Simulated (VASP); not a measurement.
Wanted: the native input for a VASP 6.6.1 run.

| Quantity | Value |
| --- | --- |
| Task | electric field gradients |
| Functional | PBE |
| Potentials or basis | VASP PAW PBE potentials, release 64 (Ra_sv, F) |
| Cutoff | 520 eV |
| k mesh | 8 × 8 × 8 |
| Occupations | fermi-dirac, width 0.03 eV |
| Spin | no spin polarisation |
| Dipole correction | no |
| Further INCAR settings | ALGO = Normal; EDIFF = 1e-08; NBANDS = 19 |

The structure of RaF2 lies in POSCAR:

```
RaF2
1.0
    0.0000000000      3.1840000000      3.1840000000
    3.1840000000      0.0000000000      3.1840000000
    3.1840000000      3.1840000000      0.0000000000
Ra F
1 2
Direct
    0.0000000000      0.0000000000      0.0000000000
    0.2500000000      0.2500000000      0.2500000000
    0.7500000000      0.7500000000      0.7500000000
```

One way to write it, as run:

INCAR

```
SYSTEM = RaF2
  PREC = Accurate
  ENCUT = 520
  EDIFF = 1E-8
  ISMEAR = -1
  SIGMA = 0.03
  LREAL = .False.
  LASPH = .True.
  NELM = 100
  ALGO = Normal
  ISIF = 2
  LWAVE = .False.
  LCHARG = .False.
  GGA = PE
  LEFG = .True.
  NBANDS = 19
```

KPOINTS

```
regular mesh
0
Gamma
  8 8 8
  0 0 0
```

Potentials or basis: VASP PAW PBE potentials, release 64 (Ra_sv, F).

The run is started by

```console
$ cat potpaw_PBE.64/Ra_sv/POTCAR potpaw_PBE.64/F/POTCAR > POTCAR
$ mpirun -np 1 vasp_std > vasp.out
```

It gave:

The pressure is 1.8 GPa and the band gap on the k mesh is 6.05 eV (least direct gap 6.22 eV). The largest electric field gradient by atom is under 0.05 V/Å² on every atom.

Caveat: spin-orbit coupling is left out, which moves the levels of the heavy elements.

Wall time 31 s on 1 thread of Intel(R) Xeon(R) Platinum 8488C (Sapphire Rapids), on a shared host, peak memory 0.24 GiB.
